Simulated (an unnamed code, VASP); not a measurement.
# Two plane-wave programs on Li2SnF3

```
Li Sn F
1.0
     3.28693    0.00000    0.00000
    -1.64346    2.84656    0.00000
     0.00000    0.00000    7.46821
Li Sn F
2 1 3
Direct
  0.00000 0.00000 0.28065
  0.33333 0.66667 0.86164
  0.33333 0.66667 0.11915
  0.00000 0.00000 0.00000
  0.33333 0.66667 0.39980
  0.66667 0.33333 0.72328
```

Alike in both runs: task single point; functional PBE; dispersion D3(BJ); k mesh 6 × 6 × 4; occupations gaussian, width 0.1 eV; no spin polarisation.

```csv
,VASP,unnamed code
version,VASP 6.6.1,unnamed code
potentials or method,"VASP PAW PBE potentials, release 64 (Li_sv, Sn_d, F)","scalar-relativistic, plane waves, PAW"
plane-wave cutoff (eV),520,420
valence electrons in the cell,41,41
```

```csv
,VASP,unnamed code,unnamed code less VASP
gap on the k mesh at the Fermi level (eV),none,none,-
rms of the force components (eV/Å),3.195,3.170,-0.0258
```

Atom by atom the forces differ by 0.035 eV/Å (rms over components). A gap of «none» marks a metal or a gap that the smearing closes.

The k mesh is coarse, so the values compare programs but aren't converged. Noted on VASP's run: the cutoff is under 1.25 times that of the potentials, so the pressure is a little rough.

Time and hardware:

|  | VASP | unnamed code |
| --- | --- | --- |
| wall time | not given | 8.7 s |
| run on | 1 core | 1 thread |
| processor | AMD EPYC 7R43 (Zen 3) | Arm Neoverse N1 |
| launch command | `mpirun -np 1 vasp_std > vasp.out` | `dft run input.yaml --threads 1 --pin off --max-ram 2560MiB --backend cpu --events-out ev --progress --plain --runs-dir out` |

Each time is that of a single run on a shared host, so it is rough. A time includes anything else that the run computed. The unnamed code was a development build.
